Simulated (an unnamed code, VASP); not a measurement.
**Hg: VASP beside the unnamed code**

INCAR

```
SYSTEM = Hg
PREC = Accurate ; ENCUT = 520
EDIFF = 1E-6 ; ISMEAR = -1
SIGMA = 0.1 ; LREAL = .False.
LASPH = .True. ; NELM = 80
ALGO = Normal ; ISIF = 2
LWAVE = .False. ; LCHARG = .False.
GGA = CA ; NBANDS = 19
```

Contents of KPOINTS:

```
regular mesh
0
Gamma
  12 12 12
  0 0 0
```

POSCAR

```
Hg
1.0
    0.0000000000      3.0861637414      3.0861637414
    3.0861637414      0.0000000000      3.0861637414
    3.0861637414      3.0861637414      0.0000000000
Hg
2
Direct
   -0.1250000000     -0.1250000000     -0.1250000000
    0.1250000000      0.1250000000      0.1250000000
```

Input for the unnamed code:

```yaml
crystal:
  lattice:
    - [0.0, 3.0861637414, 3.0861637414]
    - [3.0861637414, 0.0, 3.0861637414]
    - [3.0861637414, 3.0861637414, 0.0]
  atoms:
    - { symbol: Hg, position: [-0.125, -0.125, -0.125] }
    - { symbol: Hg, position: [0.125, 0.125, 0.125] }
kpoints:
  mp_grid: { grid: [12, 12, 12] }
scf:
  occupations: { method: fermi_dirac, width: 0.1 }
hamiltonian:
  xc: lda
  pseudopotentials: { kind: all_electron, lapw: { basis_error: 0.001 } }
output:
  forces: true
  stress: true
  eigenvalues: true
  populations: true
```

Change from the starting cell: volume scaled by 0.88, LAPW.

Alike in both runs: task single point; functional LDA; k mesh 12 × 12 × 12; occupations fermi-dirac, width 0.1 eV; no spin polarisation.

|  | VASP | unnamed code |
| --- | --- | --- |
| version | VASP 6.6.1 | unnamed code |
| potentials or method | VASP PAW LDA potentials, release 64 (Hg), cutoff 520 eV | all-electron LAPW, scalar-relativistic |

```tsv
	VASP	unnamed code	unnamed code less VASP
pressure (GPa)	6.1	5.3	-0.87
```

LDA's correlation is that of Perdew and Zunger in VASP and of Perdew and Wang (1992) in the unnamed code. The unnamed code ran all-electron here, and VASP with PAW potentials.

Neither program's run includes spin-orbit coupling.

Cost of the runs:

|  | VASP | unnamed code |
| --- | --- | --- |
| wall time | not given | 61 s |
| run on | 1 core | 1 thread |
| processor | Intel Xeon 6975P-C (Granite Rapids) | Arm Neoverse V1 |
| launch command | `mpirun -np 1 vasp_std > vasp.out` | `dft run input.yaml --threads 1 --pin off --max-ram 2048MiB --backend cpu --events-out ev --progress --plain --runs-dir out` |

Each time is that of a single run on a shared host, so it is rough. A run may also have computed things that aren't shown. The unnamed code was a development build. These times show the scale of the cost.
